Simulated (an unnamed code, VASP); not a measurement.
# One calculation of CuAu3, two programs

File INCAR:

```
SYSTEM = CuAu3
PREC = Accurate
ENCUT = 520
EDIFF = 1E-6
ISMEAR = -1
SIGMA = 0.05
LREAL = .FALSE.
LASPH = .TRUE.
NELM = 60
ALGO = Fast
ISIF = 2
LWAVE = .FALSE.
LCHARG = .FALSE.
GGA = PS
NBANDS = 30
```

KPOINTS

```
Automatic mesh
0
G
  9 9 9
  0 0 0
```

The input POSCAR:

```
CuAu3
1.0
   -1.9772674495      1.9772674495      4.0547018250
    1.9772674495     -1.9772674495      4.0547018250
    1.9772674495      1.9772674495     -4.0547018250
Au Cu
3 1
Direct
    0.5000000000      0.5000000000      0.0000000000
    0.2500000000      0.7500000000      0.5000000000
    0.7500000000      0.2500000000      0.5000000000
    0.0000000000      0.0000000000      0.0000000000
```

File input.yaml:

```yaml
crystal:
  lattice:
    - [-1.9772674495, 1.9772674495, 4.054701825]
    - [1.9772674495, -1.9772674495, 4.054701825]
    - [1.9772674495, 1.9772674495, -4.054701825]
  atoms:
    - { symbol: Au, position: [0.5, 0.5, 0.0] }
    - { symbol: Au, position: [0.25, 0.75, 0.5] }
    - { symbol: Au, position: [0.75, 0.25, 0.5] }
    - { symbol: Cu, position: [0.0, 0.0, 0.0] }
kpoints:
  mp_grid: { grid: [9, 9, 9] }
scf:
  occupations: { method: fermi_dirac, width: 0.05 }
hamiltonian:
  xc: pbesol
  pseudopotentials: { kind: all_electron, lapw: { basis_error: 0.001 } }
output:
  forces: true
  stress: true
  eigenvalues: true
```

Change from the starting cell: volume scaled by 0.98.

Alike in both runs: task single point; functional PBEsol; k mesh 9 × 9 × 9; occupations fermi-dirac, width 0.05 eV; no spin polarisation.

```csv
,VASP,unnamed code
version,VASP 6.6.1,unnamed code
potentials or method,"VASP PAW PBE potentials, release 64 (Au, Cu), cutoff 520 eV","all-electron LAPW, scalar-relativistic"
```

```csv
,VASP,unnamed code,unnamed code less VASP
gap on the k mesh at the Fermi level (eV),none,none,-
pressure (GPa),-1.4,-1.4,+0.03
"traceless stress, the component that is largest in VASP (GPa)",-0.17,-0.17,-0.001
```

VASP's potentials were made for PBE, not for PBEsol. A gap of «none» marks a metal or a gap that the smearing closes. The unnamed code ran all-electron here, and VASP with PAW potentials.

Neither program's run includes spin-orbit coupling.

Time and hardware:

|  | VASP | unnamed code |
| --- | --- | --- |
| wall time | not given | 163 s |
| run on | 1 core | 2 threads |
| processor | Intel Xeon Platinum 8259CL (Skylake/Cascade Lake) | Intel Xeon at 2.5 GHz (Skylake/Cascade Lake) |
| launch command | `mpirun -np 1 vasp_std > vasp.out` | `dft run input.yaml --threads 2 --pin off --max-ram 8192MiB --backend cpu --events-out ev --progress --plain --runs-dir out` |

Each run was timed once on a shared host, so it is rough. A time includes anything else that the run computed. The unnamed code was a development build. These times show the scale of the cost.
